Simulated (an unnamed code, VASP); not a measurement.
# One calculation of HgTe, two programs

Contents of INCAR:

```
SYSTEM = HgTe
PREC = Accurate
ENCUT = 520
EDIFF = 1E-6
ISMEAR = -1
SIGMA = 0.05
LREAL = .FALSE.
LASPH = .TRUE.
NELM = 60
ALGO = Normal
ISIF = 2
LWAVE = .FALSE.
LCHARG = .FALSE.
GGA = PS
NBANDS = 36
```

Contents of KPOINTS:

```
Automatic mesh
0
G
  7 7 3
  0 0 0
```

The input POSCAR:

```
HgTe
1.0
    4.6862691120      0.0000000000      0.0000000000
   -2.3431345560      4.0584281000      0.0000000000
    0.0000000000      0.0000000000     10.4922183911
Hg Te
3 3
Direct
    0.6838584700      0.0000000000      0.3333333333
    0.0000000000      0.6838584700      0.6666666667
    0.3161415300      0.3161415300      0.0000000000
    0.5144290500      0.0000000000      0.8333333333
    0.0000000000      0.5144290500      0.1666666667
    0.4855709500      0.4855709500      0.5000000000
```

The input input.yaml:

```yaml
crystal:
  lattice:
    - [4.686269112, 0.0, 0.0]
    - [-2.343134556, 4.0584281, 0.0]
    - [0.0, 0.0, 10.4922183911]
  atoms:
    - { symbol: Hg, position: [0.68385847, 0.0, 0.3333333333] }
    - { symbol: Hg, position: [0.0, 0.68385847, 0.6666666667] }
    - { symbol: Hg, position: [0.31614153, 0.31614153, 0.0] }
    - { symbol: Te, position: [0.51442905, 0.0, 0.8333333333] }
    - { symbol: Te, position: [0.0, 0.51442905, 0.1666666667] }
    - { symbol: Te, position: [0.48557095, 0.48557095, 0.5] }
kpoints:
  mp_grid: { grid: [7, 7, 3] }
scf:
  occupations: { method: fermi_dirac, width: 0.05 }
hamiltonian:
  xc: pbesol
  pseudopotentials: { kind: all_electron, lapw: { basis_error: 0.001 } }
output:
  forces: true
  stress: true
  eigenvalues: true
```

Change from the starting cell: volume scaled by 1.02.

Alike in both runs: task single point; functional PBEsol; k mesh 7 × 7 × 3; occupations fermi-dirac, width 0.05 eV; no spin polarisation.

|  | VASP | unnamed code |
| --- | --- | --- |
| version | VASP 6.6.1 | unnamed code |
| potentials or method | VASP PAW PBE potentials, release 64 (Hg, Te), cutoff 520 eV | all-electron LAPW, scalar-relativistic |

VASP gave:

```
gap on the k mesh at the Fermi level (eV)                     : 0.59
least direct gap on the mesh (eV)                             : 0.74
pressure (GPa)                                                : -2.3
traceless stress, the component that is largest in VASP (GPa) : -0.31
rms of the force components (eV/Å)                            : 0.041
```

Problem. What did the unnamed code give for the same quantities?

Solution. gap on the k mesh at the Fermi level (eV): 0.61; least direct gap on the mesh (eV): 0.75; pressure (GPa): -2.4; traceless stress, the component that is largest in VASP (GPa): -0.33; rms of the force components (eV/Å): 0.056.

VASP's potentials were made for PBE, not for PBEsol. Atom by atom the forces differ by 0.016 eV/Å (rms over components). The unnamed code ran all-electron here, and VASP with PAW potentials.

Spin-orbit coupling is off throughout.

Cost of the runs:

|  | VASP | unnamed code |
| --- | --- | --- |
| wall time | not given | 31 s |
| run on | 1 core | 4 threads |
| processor | AMD EPYC 7R13 | Intel Xeon 6975P-C (Granite Rapids) |
| launch command | `mpirun -np 1 vasp_std > vasp.out` | `dft run input.yaml --threads 4 --pin off --max-ram 12288MiB --backend cpu --events-out ev --progress --plain --runs-dir out` |

Each run was timed once on a host shared with other jobs, which can slow it. A time includes anything else that the run computed. The unnamed code was a development build. These times show the scale of the cost.
